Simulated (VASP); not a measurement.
# NaAu7 in VASP: single point with PBE

Aim: the single point of NaAu7 with PBE.

All numbers are computed with VASP 6.6.1; they aren't measurements. Logs are shortened: lines on timing, memory, paths and dates and some standing lists are left out, and cuts for length are marked.

### Step 1. The cell of the first run

The typed cell holds 8 atoms: a = 5.737 Å, b = 6.065 Å, c = 5.933 Å, α = 57.48°, β = 62.60°, γ = 60.29°.

### Step 2. Single point, PBE

Contents of INCAR:

```
SYSTEM = NaAu7
PREC = Accurate
ENCUT = 520
EDIFF = 1E-6
ISMEAR = 0
SIGMA = 0.2
LREAL = .FALSE.
LASPH = .TRUE.
NELM = 80
ALGO = Fast
ISIF = 2
LWAVE = .FALSE.
LCHARG = .TRUE.
GGA = PE
LELF = .TRUE.
LVHAR = .TRUE.
NBANDS = 52
```

Contents of KPOINTS:

```
Automatic mesh
0
G
  4 4 4
  0 0 0
```

Contents of POSCAR:

```
NaAu7
1.0
    0.0011735009      3.9587003783      4.1527370915
    4.4087875591     -0.0134028490      4.1649190257
    4.4110584826      3.9674426298     -0.0114839632
Na Au
1 7
Direct
    0.0001136147     -0.0000445561      1.0000370142
    0.4997962916      0.4999808814      0.5000234495
    1.0000574366      0.5000120951     -0.0000545228
    0.5000637010      0.9999672188      0.0000696520
    0.9997895657      0.4999840719      0.5000219938
    0.5000622130      1.0000328348      0.4999774886
    1.0000550987      0.0000354739      0.5000077892
    0.5000620787      0.5000319803     -0.0000828644
```

Potentials or basis: VASP PAW PBE potentials, release 64 (Na_pv, Au).

Command:

```bash
$ cat potpaw_PBE.64/Na_pv/POTCAR potpaw_PBE.64/Au/POTCAR > POTCAR
$ mpirun -np 1 vasp_std > vasp.out
```

OUTCAR:

```text
SYSTEM = NaAu7
   PREC = Accurate
   ENCUT = 520
   EDIFF = 1E-6
   ISMEAR = 0
   LREAL = .FALSE.
   LASPH = .TRUE.
   NELM = 80
   ISIF = 2
   GGA = PE

 ion  position               nearest neighbor table
   1  0.000  1.000  0.000-   4 2.87   4 2.87   5 2.88   5 2.88   7 2.97   8 2.97   7 2.97   8 2.97
                             3 3.03   3 3.03   6 3.03   6 3.03
   2  0.500  0.500  0.500-   5 2.87   5 2.87   4 2.88   4 2.88   8 2.97   7 2.97   8 2.97   7 2.97
                             6 3.03   3 3.03   6 3.03   3 3.03
   3  0.000  0.500  1.000-   8 2.87   8 2.87   7 2.88   7 2.88   5 2.97   4 2.97   5 2.97   4 2.97
                             2 3.03   1 3.03   1 3.03   2 3.03
   4  0.500  1.000  0.000-   1 2.87   1 2.87   2 2.88   2 2.88   6 2.97   3 2.97   6 2.97   3 2.97
                             8 3.03   7 3.03   8 3.03   7 3.03
   5  1.000  0.500  0.500-   2 2.87   2 2.87   1 2.88   1 2.88   3 2.97   6 2.97   3 2.97   6 2.97
                             7 3.03   8 3.03   7 3.03   8 3.03
   6  0.500  0.000  0.500-   7 2.87   7 2.87   8 2.88   8 2.89   4 2.97   5 2.97   4 2.97   5 2.97
                             2 3.03   1 3.03   1 3.03   2 3.03
   7  0.000  0.000  0.500-   6 2.87   6 2.87   3 2.88   3 2.88   2 2.97   1 2.97   1 2.97   2 2.97
                             5 3.03   4 3.03   4 3.03   5 3.03
   8  0.500  0.500  1.000-   3 2.87   3 2.87   6 2.88   6 2.89   2 2.97   1 2.97   2 2.97   1 2.97
                             5 3.03   4 3.03   4 3.03   5 3.03

  LATTYP: Found a triclinic cell.
 ALAT       =     5.7697034420
 B/A-ratio  =     1.4436044548
 C/A-ratio  =     1.0283655904
 COS(alpha) =     0.0037351406
 COS(beta)  =     0.4630867160
 COS(gamma) =     0.7256824493

  Lattice vectors:

 A1 = (   0.0022709235,   3.9808454788,  -4.1764029889)
 A2 = (   0.0010974226,   0.0221451005,  -8.3291400804)
 A3 = (  -4.4076140582,   3.9721032273,  -0.0121819342)

Analysis of symmetry for initial positions (statically):
=====================================================================
 Subroutine PRICEL returns:
 Original cell was already a primitive cell.

 Routine SETGRP: Setting up the symmetry group for a
 triclinic supercell.

 Subroutine GETGRP returns: Found  1 space group operations
 (whereof  1 operations were pure point group operations)
 out of a pool of  2 trial point group operations.

The static configuration has the point symmetry C_1 .

Analysis of symmetry for dynamics (positions and initial velocities):
=====================================================================
 Subroutine PRICEL returns:
 Original cell was already a primitive cell.
[... 129 lines left out ...]
   TEBEG  =    0.0;   TEEND  =   0.0 temperature during run
   PSTRESS=    0.0 pullay stress
   NELECT =      84.0000    total number of electrons
   NUPDOWN=      -1.0000    fix difference up-down
   EMIN   =  10.00;   EMAX   =-10.00  energy-range for DOS
   EFERMI =   0.00;   METHOD = LEGACY
   ISMEAR =     0;   SIGMA  =   0.20  broadening in eV -4-tet -1-fermi 0-gaus
   EFERMI_NEDOS =   21; number of points for ismear=-14 and -15
   IALGO  =     68    algorithm
   IMIX   =      4    mixing-type and parameters
     AMIX     =   0.40;   BMIX     =  1.00
     AMIX_MAG =   1.60;   BMIX_MAG =  1.00
  volume/ion in A,a.u.               =      18.22       122.98
  Fermi-wavevector in a.u.,A,eV,Ry     =   1.362248  2.574275 25.248580  1.855718
  Thomas-Fermi vector in A             =   2.488754
   LORBIT       =      0    0 simple, 1 ext, 2 COOP (PROOUT), +10 PAW based schemes
   GGA     = PE    functional components
   LHFCALC =     F    Hartree Fock is set to
   AEXX    =    0.0000 exact exchange contribution
   IVDW    =     0    specifies the selected vdW correction
   LEPSILON=     F    determine dielectric tensor
   LRPA    =     F    only Hartree local field effects (RPA)
 non-spin polarized calculation
 RMM-DIIS sequential band-by-band and
 Gauss-broadening in eV      SIGMA  =   0.20
  energy-cutoff  :      520.00
  volume of cell :      145.79
 maximum number of plane-waves:      3956
 NGX is ok and might be reduce to    48

 number of electron      84.0000016 magnetization

 Free energy of the ion-electron system (eV)
  ---------------------------------------------------
  ext. energy  EPLUGINS =         0.00000000
  ---------------------------------------------------
  free energy    TOTEN  =       -24.44677930 eV

  energy without entropy =      -24.37340170  energy(sigma->0) =      -24.41009050

 E-fermi :   7.6338     XC(G=0): -11.8579

 val. band max:        7.6004475944   @ k =  -0.0000   0.2500   0.5000
 cond. band min:       7.6456210512   @ k =   0.0000   0.5000   0.5000
 fundamental gap:      0.0451734568
 Fermi energy:         7.6338055885

 k-point     1 :       0.0000    0.0000    0.0000
  band No.  band energies     occupation
      1     -15.8363      2.00000
      2     -15.8340      2.00000
      3     -15.8293      2.00000
      4      -1.2016      2.00000
      5       1.0283      2.00000
      6       1.0422      2.00000
[... 1309 lines left out ...]
     51      14.9834      0.00000
     52      15.2038      0.00000

 [... further k-points ...]

------------------------ aborting loop because EDIFF is reached ----------------------------------------

  FORCE on cell =-STRESS in cart. coord.  units (eV):
  Direction    XX          YY          ZZ          XY          YZ          ZX
  --------------------------------------------------------------------------------------
  -------------------------------------------------------------------------------------
  Total       -0.1176684     -0.1128854     -0.1839835      0.0007587      0.0395794      0.0008912
  in kB       -1.2931079     -1.2405455     -2.0218721      0.0083372      0.4349550      0.0097937
  external PRESSURE =      -1.5185085 kB  Pullay stress =       0.0000000 kB

 VOLUME and BASIS-vectors are now :
 -----------------------------------------------------------------------------
  energy-cutoff  :      520.00
  volume of cell :      145.79
      direct lattice vectors                 reciprocal lattice vectors
     0.001173501  3.958700378  4.152737091    -0.113338499  0.126359787  0.120381439
     4.408787559 -0.013402849  4.164919026     0.113319872 -0.125644030  0.119741288
     4.411058483  3.967442630 -0.011483963     0.113471576  0.125545729 -0.119711668

 POSITION                                       TOTAL-FORCE (eV/Angst)
 -----------------------------------------------------------------------------------
      4.40875     -0.01281      4.16520         0.000215     -0.000418     -0.000104
      4.41053      3.95566      4.15216        -0.000839      0.000095      0.000153
      6.61527      3.96075      2.07127         0.000656      0.000086     -0.000517
      4.40954      1.96648      6.24141        -0.000667     -0.000130      0.000320
      4.41112      5.93497      6.22851        -0.000579      0.000706      0.001062
      2.20616      3.96323      2.07102         0.000685     -0.000430      0.000387
      2.20572      1.98397     -0.00537         0.000225     -0.000906     -0.000437
      6.61581      5.94001      4.14774         0.000303      0.000997     -0.000864
 -----------------------------------------------------------------------------------
    total drift:                               -0.000003     -0.000011     -0.000002

  FREE ENERGIE OF THE ION-ELECTRON SYSTEM (eV)
  ---------------------------------------------------
  free  energy   TOTEN  =       -24.4467793032 eV

  energy  without entropy=      -24.3734017033  energy(sigma->0) =      -24.41009050
```

OSZICAR:

```text
N       E                     dE             d eps       ncg     rms          rms(c)
DAV:   1     0.677989353412E+03    0.67799E+03   -0.41766E+04  3808   0.166E+03
DAV:   2     0.149652423215E+02   -0.66302E+03   -0.63085E+03  3916   0.388E+02
DAV:   3    -0.256300779639E+02   -0.40595E+02   -0.38512E+02  4032   0.944E+01
DAV:   4    -0.266632943258E+02   -0.10332E+01   -0.10218E+01  4172   0.149E+01
DAV:   5    -0.266814276642E+02   -0.18133E-01   -0.18119E-01  4244   0.204E+00    0.180E+01
RMM:   6    -0.245303910539E+02    0.21510E+01   -0.58861E+00  3880   0.110E+01    0.119E+01
RMM:   7    -0.244619044063E+02    0.68487E-01   -0.69096E-01  4165   0.340E+00    0.663E+00
RMM:   8    -0.244481542280E+02    0.13750E-01   -0.78567E-02  4509   0.148E+00    0.881E-01
RMM:   9    -0.244466556339E+02    0.14986E-02   -0.10725E-02  5951   0.523E-01    0.222E-01
RMM:  10    -0.244467944625E+02   -0.13883E-03   -0.33688E-03  5044   0.257E-01    0.144E-01
RMM:  11    -0.244467656870E+02    0.28776E-04   -0.57802E-04  5377   0.128E-01    0.526E-02
RMM:  12    -0.244467781439E+02   -0.12457E-04   -0.16006E-04  5743   0.531E-02    0.108E-02
RMM:  13    -0.244467791217E+02   -0.97780E-06   -0.17796E-05  6053   0.197E-02    0.365E-03
RMM:  14    -0.244467793032E+02   -0.18144E-06   -0.21319E-06  2868   0.653E-03
   1 F= -.24446779E+02 E0= -.24410091E+02  d E =-.733776E-01
```

stdout:

```text
POSCAR found type information on POSCAR NaAu
 POSCAR found :  2 types and       8 ions
 scaLAPACK will be used
 LDA part: xc-table for (Slater+PW92), standard interpolation
 POSCAR, INCAR and KPOINTS ok, starting setup
 FFT: planning ... GRIDC
 FFT: planning ... GRID_SOFT
 FFT: planning ... GRID
 WAVECAR not read
 entering main loop
```

It took 3.3 min on 1 thread of AMD EPYC 9R45 (Zen 5), shared host; peak memory 0.4 GiB.

What came out:

```yaml
Free_energy: -24.4468 eV
Pressure: -0.2 GPa
Band_gap_on_the_k_mesh: zero (bands 42 and 43 overlap by 1.35 eV)
```

Caveat: spin-orbit coupling is left out, which moves the levels of the heavy elements.

The gap in the log of VASP goes by the Fermi energy; the results here count the filled bands.